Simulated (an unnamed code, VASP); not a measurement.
## SiO2: VASP beside the unnamed code

```
Si O
1.0
     4.17492    0.00000    0.00000
     0.00000    4.17492    0.00000
     0.00000    0.00000    2.66541
Si O
2 4
Direct
  0.00000 0.00000 0.00000
  0.50000 0.50000 0.50000
  0.30588 0.30588 0.00000
  0.19412 0.80588 0.50000
  0.69412 0.69412 0.00000
  0.80588 0.19412 0.50000
```

Alike in both runs: functional r2SCAN; dispersion D4; k mesh 6 × 6 × 8; occupations fermi-dirac, width 0.02 eV; no spin polarisation.

The unnamed code relaxed the structure, and its values are those at the end. VASP's run is a single point on that final structure, the one shown.

```csv
,VASP,unnamed code
version,VASP 6.6.1,unnamed code
potentials or method,"VASP PAW PBE potentials, release 64 (Si, O), cutoff 520 eV","plane waves, PAW"
valence electrons in the cell,32,32
```

The unnamed code gave:

- pressure (GPa): 0.0
- rms of the force components (eV/Å): 0.003

Q: Estimate VASP's values.

A: Pressure (GPa): 0.4; rms of the force components (eV/Å): 0.013.

VASP's potentials were made for PBE, not for r2SCAN.

Run times:

|  | VASP | unnamed code |
| --- | --- | --- |
| wall time | not given | 45 s |
| run on | 1 core | 1 thread |
| processor | Intel Xeon 6975P-C (Granite Rapids) | Intel Xeon at 2.3 GHz |
| launch command | `mpirun -np 1 vasp_std > vasp.out` | not recorded |

Each time is that of a single run on a host shared with other jobs, which can slow it. The unnamed code's time covers its whole relaxation, of 4 steps. The unnamed code was a development build.
